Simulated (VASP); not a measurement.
A run of VASP 6.6.1:

The input INCAR:

```
SYSTEM = H2RuCl
PREC     = Accurate       ! precision mode
ENCUT    = 520            ! plane-wave cutoff, eV
EDIFF    = 1E-6           ! SCF threshold, eV
ISMEAR   = 0              ! smearing method
SIGMA    = 0.2            ! smearing width, eV
LREAL    = .False.        ! projectors in reciprocal space
LASPH    = .True.         ! aspherical terms in the spheres
NELM     = 60             ! most SCF steps
ALGO     = Normal         ! electronic algorithm
ISIF     = 2              ! what is computed and relaxed
LWAVE    = .False.        ! write WAVECAR
LCHARG   = .False.        ! write CHGCAR
GGA      = PE             ! functional
NBANDS   = 33             ! bands
```

Contents of KPOINTS:

```
regular mesh
0
Gamma
  6 6 4
  0 0 0
```

POSCAR

```
H2RuCl
1.0
   -3.2670089071     -0.0038612129      0.0000826925
    0.0035731076     -0.0015430293     -4.5934866197
   -0.0069391300     -5.6556843873     -0.0001259049
H Ru Cl
4 2 2
Direct
    0.5208069380      0.5000658150      0.8253714901
    0.9795006145      0.4999633125      0.3259022142
   -0.0210462823      0.5001136570      0.6748014641
    0.5207417721      0.4998284101      0.1740883552
    0.4208796594      0.4999612550      0.4999515302
    0.0791466211      0.5000528279      1.0001602954
    0.5341976225     -0.0000115785      0.4999390932
   -0.0342269452      1.0000263011     -0.0002144422
```

Potentials or basis: VASP PAW PBE potentials, release 64 (H, Ru_pv, Cl).

The run is started by

```console
$ cat potpaw_PBE.64/H/POTCAR potpaw_PBE.64/Ru_pv/POTCAR potpaw_PBE.64/Cl/POTCAR > POTCAR
$ mpirun -np 1 vasp_std > vasp.out
```

Hardware: 1 thread of Intel(R) Xeon(R) 6975P-C (Granite Rapids), on a shared host.

Question: Estimate the wall time of this run.

Answer: Run time: 76 s on 1 thread of Intel(R) Xeon(R) 6975P-C (Granite Rapids) (shared host), peak memory 0.31 GiB. Counts: scf iterations 16, k points 76.
